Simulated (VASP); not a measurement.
# InAs: single point with r2SCAN

The system is InAs.

```xyz
2
Lattice="0.0000 3.0180 3.0180 3.0180 0.0000 3.0180 3.0180 3.0180 0.0000" Properties=species:S:1:pos:R:3 pbc="T T T"
In    0.0000    0.0000    0.0000
As    1.5090    1.5090    1.5090
```

```json
{"Program": "VASP 6.6.1", "Task": "single point", "Functional": "r2SCAN", "Potentials or basis": "VASP PAW PBE potentials, release 64 (In_d, As)", "Cutoff": "550 eV", "k mesh": "6 × 6 × 6", "Occupations": "gaussian, width 0.01 eV", "Spin": "no spin polarisation"}
```

The pressure is 2.2 GPa. The band gap on the k mesh is 0.28 eV.

Levels at points of the mesh, in eV from the valence-band top:
| k point | band 5 | band 6 | band 7 | band 8 | band 9 | band 10 | band 11 | band 12 | band 13 | band 14 |
| --- | --- | --- | --- | --- | --- | --- | --- | --- | --- | --- |
| (0.00, 0.00, 0.00) | -14.72 | -12.34 | 0.00 | 0.00 | 0.00 | 0.28 | 4.27 | 4.27 | 4.27 | 8.09 |
| (0.50, 0.00, 0.00) | -14.71 | -10.77 | -5.91 | -1.03 | -1.03 | 1.33 | 5.04 | 5.04 | 7.30 | 9.71 |
| (0.50, 0.50, 0.00) | -14.69 | -10.20 | -5.96 | -2.41 | -2.41 | 1.81 | 2.35 | 9.88 | 9.99 | 9.99 |

Run time: 82 s on 1 thread of Intel(R) Xeon(R) Processor (Emerald Rapids), with other jobs on the host, peak memory 0.22 GiB.

Caveat: semilocal functionals underestimate gaps, and a narrow one can read as zero; the PAW data sets were made with another functional, which shifts forces and pressure a little; spin-orbit coupling is left out, which moves the levels of the heavy elements.
